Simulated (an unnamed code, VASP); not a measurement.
# Mg24O25 in VASP and in the unnamed code

```
Mg O
1.0
     5.22957   -3.01929   -4.17804
    -5.22957    3.01929   -4.17804
     5.22957    9.05787    4.17804
Mg O
24 25
Direct
  0.79106 0.62631 0.16845
  0.28877 0.13271 0.17369
  0.62782 0.95288 0.33110
  0.12253 0.45246 0.32930
  0.46175 0.29114 0.50265
  0.96315 0.78973 0.50582
  0.29249 0.62618 0.66874
  0.78780 0.11700 0.66270
  0.12398 0.95924 0.83675
  0.62307 0.45813 0.83504
  0.94754 0.29014 0.99116
  0.45180 0.78924 0.99780
  0.86634 0.04015 0.16132
  0.36782 0.53868 0.16462
  0.70694 0.37714 0.33765
  0.20159 0.87676 0.33607
  0.54062 0.69695 0.49325
  0.03841 0.20354 0.49876
  0.37762 0.04067 0.66938
  0.88186 0.53981 0.67611
  0.20627 0.37190 0.83211
  0.70541 0.87073 0.83035
  0.04153 0.71284 0.00446
  0.53680 0.20373 0.99819
  0.03885 0.87966 0.17041
  0.54326 0.37305 0.16225
  0.87412 0.20583 0.33144
  0.36629 0.71675 0.33010
  0.72645 0.54359 0.51453
  0.20966 0.04246 0.50374
  0.54017 0.86872 0.66248
  0.04134 0.36981 0.66563
  0.37319 0.20759 0.83438
  0.87511 0.70894 0.83750
  0.20271 0.54110 0.99643
  0.69876 0.03657 0.99388
  0.61971 0.78729 0.16333
  0.10323 0.28627 0.15262
  0.46291 0.11293 0.33700
  0.95517 0.62376 0.33568
  0.28611 0.45669 0.50468
  0.79053 0.95006 0.49679
  0.13057 0.79340 0.67324
  0.62662 0.28884 0.67076
  0.95431 0.12116 0.82975
  0.45615 0.62252 0.83272
  0.78812 0.46012 0.00150
  0.28928 0.96112 0.00457
  0.41460 0.41441 0.33352
```

Alike in both runs: task single point; functional PBE; k mesh 2 × 2 × 2; occupations gaussian, width 0.05 eV; collinear spin.

```csv
,VASP,unnamed code
version,VASP 6.6.1,unnamed code
potentials or method,"VASP PAW PBE potentials, release 64 (Mg, O)","scalar-relativistic, plane waves, PAW"
plane-wave cutoff (eV),520,420
valence electrons in the cell,198,390
```

The unnamed code gave:

```
gap on the k mesh at the Fermi level (eV)                     : 0.18
rms of the force components (eV/Å)                            : 0.009
net moment per atom (μB)                                      : 0.04
size of the moment on the site where the two differ most (μB) : 0.94
```

Problem. What did VASP give for the same quantities?

Solution. gap on the k mesh at the Fermi level (eV): 0.18; rms of the force components (eV/Å): 0.009; net moment per atom (μB): 0.04; size of the moment on the site where the two differ most (μB): 0.85.

Site moments also hang on the region over which each program counts them. Atom by atom the forces differ by 0.003 eV/Å (rms over components). VASP's potentials hold 198 valence electrons a cell and the unnamed code's 390, so a difference there can come from the potentials and not from the codes.

The k mesh is coarse, so the values compare programs but aren't converged.

Run times:

- unnamed code: 169 s of wall time on 4 threads of an Arm Neoverse V1, started by `dft run input.yaml --threads 4 --pin off --max-ram 10240MiB --backend cpu --events-out ev --progress --plain --runs-dir out`.

Each time is that of a single run on a host shared with other jobs, which can slow it. A run may also have computed things that aren't shown. The unnamed code was a development build. These times show the scale of the cost.
